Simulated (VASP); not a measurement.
A run of VASP 6.6.1:

INCAR

```
SYSTEM = Zr
PREC     = Accurate       ! precision mode
ENCUT    = 500            ! plane-wave cutoff, eV
EDIFF    = 1E-6           ! SCF threshold, eV
ISMEAR   = -1             ! smearing method
SIGMA    = 0.08           ! smearing width, eV
LREAL    = .False.        ! projectors in reciprocal space
LASPH    = .True.         ! aspherical terms in the spheres
NELM     = 120            ! most SCF steps
ALGO     = Normal         ! electronic algorithm
ISIF     = 2              ! what is computed and relaxed
LWAVE    = .False.        ! write WAVECAR
LCHARG   = .True.         ! write CHGCAR
LELF     = .True.         ! ELF
LVHAR    = .True.       
NBANDS   = 19             ! bands
GGA_COMPAT= .False.
```

Contents of KPOINTS:

```
Automatic mesh
0
Gamma
  12 12 12
  0 0 0
```

POSCAR

```
Zr
1.0
    0.0000000000      2.5227812419      2.5227812419
    2.5227812419      0.0000000000      2.5227812419
    2.5227812419      2.5227812419      0.0000000000
Zr
2
Direct
   -0.1250000000     -0.1250000000     -0.1250000000
    0.1250000000      0.1250000000      0.1250000000
```

Potentials or basis: VASP PAW LDA potentials, release 64 (Zr_sv).

Command:

```sh
$ cat potpaw_LDA.64/Zr_sv/POTCAR > POTCAR
$ mpirun -np 1 vasp_std > vasp.out
```

Hardware: 1 thread of Intel Xeon 8481C, with other jobs on the host.

Task: How long does it take, and how much memory?

Result: Wall time 31 s on 1 thread of Intel Xeon 8481C (shared host), peak memory 0.16 GiB. Counts: scf iterations 11, k points 72.
